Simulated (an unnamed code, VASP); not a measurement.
# Zn7S8 in VASP and in the unnamed code

```
CELL_PARAMETERS angstrom
0.00000 0.00000 6.30464
-3.84407 -6.65812 0.00000
7.68813 0.00000 0.00000
ATOMIC_POSITIONS crystal
Zn 0.00027 0.16667 0.33333
Zn 0.00027 0.66667 0.83333
Zn 0.00027 0.66667 0.33333
Zn 0.50027 0.33333 0.16667
Zn 0.50027 0.33333 0.66667
Zn 0.50027 0.83333 0.16667
Zn 0.50027 0.83333 0.66667
S 0.37473 0.16667 0.83333
S 0.37473 0.16667 0.33333
S 0.37473 0.66667 0.83333
S 0.37473 0.66667 0.33333
S 0.87473 0.33333 0.16667
S 0.87473 0.33333 0.66667
S 0.87473 0.83333 0.16667
S 0.87473 0.83333 0.66667
```

Change from the starting cell: Zn vacancy (site b), charge +0, atoms relaxed at the host's cell.

Alike in both runs: task relaxation of the atoms; functional PBE; k mesh 2 × 2 × 2; occupations gaussian, width 0.01 eV; collinear spin.

```csv
,VASP,unnamed code
version,VASP 6.6.1,unnamed code
potentials or method,"VASP PAW PBE potentials, release 64 (Zn, S)","scalar-relativistic, plane waves, PAW"
plane-wave cutoff (eV),520,420
valence electrons in the cell,132,132
```

```tsv
	VASP	unnamed code	unnamed code less VASP
gap on the k mesh at the Fermi level, each at its own relaxed structure (eV)	none	none	-
net moment per atom (μB)	0.08	0.08	0.000
size of the moment on the site where the two differ most (μB)	0.11	0.11	+0.001
```

Site moments also hang on the region over which each program counts them. A gap of «none» marks a metal or a gap that the smearing closes.

The k mesh is coarse, so the values compare programs but aren't converged.

Run times:

|  | VASP | unnamed code |
| --- | --- | --- |
| wall time | not given | 16 s |
| run on | 4 cores (one MPI rank each) | 4 threads |
| processor | AMD EPYC 9R45 (Zen 5) | Arm Neoverse V2 |
| launch command | `mpirun -np 4 vasp_std > vasp.out` | `dft run input.yaml --threads 4 --pin off --max-ram 8192MiB --backend cpu --events-out ev --progress --plain --runs-dir out` |

Each time is that of a single run on a host shared with other jobs, which can slow it. The unnamed code's time covers its whole relaxation, of 4 steps. The unnamed code was a development build.
